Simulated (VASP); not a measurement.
The system is W.

```
CELL_PARAMETERS angstrom
-1.57725 1.57725 1.57725
1.57725 -1.57725 1.57725
1.57725 1.57725 -1.57725
ATOMIC_POSITIONS crystal
W 0.00000 0.00000 0.00000
```

Base run:

```yaml
Program: VASP 6.6.1
Functional: PBEsol
Potentials_or_basis: VASP PAW PBE potentials, release 64 (W_sv)
Cutoff: 500 eV
k_mesh: 13 × 13 × 13
Occupations: fermi-dirac, width 0.05 eV
Spin: no spin polarisation
```

Its results: band gap on the k mesh zero (bands 7 and 8 overlap by 5.83 eV); pressure 0.3 GPa.

Task: The run is repeated on the same cell with these changes: functional from PBEsol to r2SCAN; cutoff from 500 eV to 550 eV. What comes out?

Result: Band gap on the k mesh zero (bands 7 and 8 overlap by 6.02 eV); pressure 5.4 GPa.

Caveats: the PAW data sets were made with another functional, which shifts forces and pressure a little; spin-orbit coupling is left out, which moves the levels of the heavy elements; the cell stands under pressure (at least some runs).

Wall times: PBEsol single point, 8.5 s on one MPI rank of Intel Xeon (Emerald Rapids); r2SCAN single point, 64 s on one MPI rank of Intel Xeon 8481C. The times give a sense of scale, and aren't a controlled comparison. The hosts were shared with other jobs, which can slow a run.
